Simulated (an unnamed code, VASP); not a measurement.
**CdSe: VASP beside the unnamed code**

```xyz
2
Lattice="0.0000 3.0678 3.0678 3.0678 0.0000 3.0678 3.0678 3.0678 0.0000" Properties=species:S:1:pos:R:3 pbc="T T T"
Cd    0.0000    0.0000    0.0000
Se    1.5339    1.5339    1.5339
```

Alike in both runs: task single point; functional HSE06; k mesh 6 × 6 × 6; no spin polarisation.

```csv
,VASP,unnamed code
version,VASP 6.6.1,unnamed code
potentials or method,"VASP PAW PBE potentials, release 64 (Cd, Se)","plane waves, PAW"
plane-wave cutoff (eV),520,420
occupations,"gaussian, width 0.01 eV",fixed
valence electrons in the cell,18,36
```

```tsv
	VASP	unnamed code	unnamed code less VASP
gap on the k mesh at the Fermi level (eV)	1.49	1.48	-0.003
pressure (GPa)	0.4	0.2	-0.16
```

VASP's potentials hold 18 valence electrons a cell and the unnamed code's 36, so a difference there can come from the potentials and not from the codes. The unnamed code's warnings: stress exchange threshold loose, stress scf threshold loose.

How long it took:

- unnamed code: 76 s of wall time on 2 threads of an Arm Neoverse V1, started by `dft run input.yaml --threads 2 --pin off --max-ram 2211MiB --backend cpu --events-out ev --progress --plain --runs-dir out`.

Each run was timed once on a shared host, so it is rough. A time includes anything else that the run computed. The unnamed code was a development build. These times show the scale of the cost.
